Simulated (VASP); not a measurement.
Write the native input for VASP 6.6.1 that does the following.

* Task: relaxation of cell and atoms
* Functional: PBE
* Potentials or basis: VASP PAW PBE potentials, release 64 (Ta_pv, Si, N)
* Cutoff: 600 eV
* k mesh: 4 × 4 × 2
* Occupations: gaussian, width 0.15 eV
* Spin: no spin polarisation
* Dipole correction: no
* Further INCAR settings: ALGO = Normal; EDIFF = 1e-07; IBRION = 2; EDIFFG = -0.08; NSW = 36; ISIF = 3

The structure of Ta2SiN2 lies in POSCAR:

```
Ta2SiN2
1.0
    3.5500000000      0.0000000000      0.0000000000
   -1.7750000000      3.0743901800      0.0000000000
    0.0000000000      0.0000000000      6.0400000000
Ta Si N
2 1 2
Direct
    0.3333333300      0.6666666700      0.2800000000
    0.6666666700      0.3333333300      0.7200000000
    0.0000000000      0.0000000000      0.0000000000
    0.3333333300      0.6666666700      0.6300000000
    0.6666666700      0.3333333300      0.3700000000
```

The input as run:

INCAR

```
PREC     = Accurate       # precision mode
ENCUT    = 600            # plane-wave cutoff, eV
EDIFF    = 1E-7           # SCF threshold, eV
ISMEAR   = 0              # smearing method
SIGMA    = 0.15           # smearing width, eV
LREAL    = F              # projectors in reciprocal space
LASPH    = T              # aspherical terms in the spheres
NELM     = 120            # most SCF steps
ALGO     = Normal         # electronic algorithm
ISIF     = 3              # what is computed and relaxed
LWAVE    = F              # write WAVECAR
LCHARG   = F              # write CHGCAR
GGA      = PE             # functional
IBRION   = 2              # ionic algorithm
NSW      = 36             # ionic steps
EDIFFG   = -0.08          # ionic threshold
GGA_COMPAT= F            
NELMIN   = 4
```

KPOINTS

```
Automatic mesh
0
Gamma
  4 4 2
```

Potentials or basis: VASP PAW PBE potentials, release 64 (Ta_pv, Si, N).

Command:

```bash
$ cat potpaw_PBE.64/Ta_pv/POTCAR potpaw_PBE.64/Si/POTCAR potpaw_PBE.64/N/POTCAR > POTCAR
$ mpirun -np 1 vasp_std > vasp.out
```

Results of the run:

```
Relaxed volume                        : 13.57 Å³/atom
Relaxed cell                          : a = 3.465 Å, b = 3.465 Å, c = 6.524 Å, α = 90.00°, β = 90.00°, γ = 120.00°
Space group after relaxing (to 0.1 Å) : P-3m1 (No. 164)
Energy gained by relaxing             : 70.0 meV/atom
Ionic steps                           : 7
Pressure after relaxing               : 0.0 GPa
Largest force after relaxing          : 0.008 eV/Å
Band gap on the k mesh                : zero (bands 18 and 19 overlap by 0.44 eV)
```

Caveat: the k points lie up to 0.52 Å⁻¹ apart in the final cell; spin-orbit coupling is left out, which moves the levels of the heavy elements.

Wall time 100 s on 1 thread of Intel(R) Xeon(R) Processor (Emerald Rapids) (shared host), peak memory 0.2 GiB.
